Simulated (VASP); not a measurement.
A run of VASP 6.6.1 is set up as follows.

POSCAR

```
FeNiO4
1.0
    4.5151363400      0.0000000000      0.0000000000
    0.6903107700      5.5659363300      0.0000000000
   -0.1955504200     -0.1109791200      4.6838075100
Ni Fe O
2 2 8
Direct
    0.0210900000      0.1734600000      0.2540100000
    0.9789100000      0.8265400000      0.7459900000
    0.4956000000      0.6596000000      0.2456000000
    0.5044000000      0.3404000000      0.7544000000
    0.2510000000      0.3543000000      0.4260000000
    0.7490000000      0.6457000000      0.5740000000
    0.2170000000      0.8825000000      0.4300000000
    0.7830000000      0.1175000000      0.5700000000
    0.7340000000      0.3803000000      0.0960000000
    0.2660000000      0.6197000000      0.9040000000
    0.7830000000      0.9075000000      0.0530000000
    0.2170000000      0.0925000000      0.9470000000
```

The input INCAR.step1:

```
  PREC = Accurate
  ENCUT = 520
  ISMEAR = -5
  SIGMA = 0.0192
  LREAL = False
  LASPH = True
  NELM = 100
  LMAXMIX = 4
  NBANDS = 54
  GGA = PE
  ALGO = Normal
  EDIFF = 1E-4
  LWAVE = True
  LCHARG = False
```

The input INCAR.step2:

```
  PREC = Accurate
  ENCUT = 520
  EDIFF = 1E-6
  ISMEAR = -1
  SIGMA = 0.0192
  LREAL = False
  LASPH = True
  NELM = 100
  ALGO = Normal
  ISIF = 2
  LWAVE = False
  LCHARG = False
  LMAXMIX = 4
  METAGGA = R2SCAN
  LMIXTAU = True
  LORBIT = 10
  NBANDS = 54
  ISTART = 1
```

The input KPOINTS:

```
Automatic mesh
0
Gamma
  4 3 4
  0 0.5 0.5
```

Potentials or basis: VASP PAW PBE potentials, release 64 (Ni, Fe, O).

Run with:

```sh
$ cat potpaw_PBE.64/Ni/POTCAR potpaw_PBE.64/Fe/POTCAR potpaw_PBE.64/O/POTCAR > POTCAR
$ cp INCAR.step1 INCAR
$ mpirun -np 1 vasp_std > vasp.out
$ cp INCAR.step2 INCAR
$ mpirun -np 1 vasp_std > vasp.out
```

Question: Predict the band gap on the k mesh.

Answer: Zero (bands 42 and 43 overlap by 0.17 eV).

Question: What does it give for the pressure?

Answer: -13.1 GPa.

Question: Predict the largest force.

Answer: 4.560 eV/Å.

Forces in eV/Å, atoms in the order of the input:
```
Ni  -2.099 -4.008  0.571
Ni   2.099  4.008 -0.571
Fe   0.674  0.794  0.895
Fe  -0.674 -0.794 -0.895
O    2.822  2.853  1.815
O   -2.822 -2.853 -1.815
O    1.317 -0.939 -1.222
O   -1.317  0.939  1.222
O   -1.685  1.796 -1.350
O    1.685 -1.796  1.350
O   -2.008 -0.733  1.840
O    2.008  0.733 -1.840
```

Caveat: the k points lie up to 0.38 Å⁻¹ apart; the PAW data sets were made with another functional, which shifts forces and pressure a little; the run has no spin polarisation; semilocal functionals often make such compounds metallic where correlation or magnetic order opens a gap, which also shifts bond lengths; tetrahedron occupations give inexact forces and stress in metals. With open d or f shells a metallic result of r2SCAN can be an artefact of self-interaction; +U or a hybrid may open a gap.

Time and hardware: the r2SCAN single point behind this (12 atoms in its input) needed 9.5 min on one MPI rank of AMD EPYC 9R45 (Zen 5). The host was shared with other jobs.
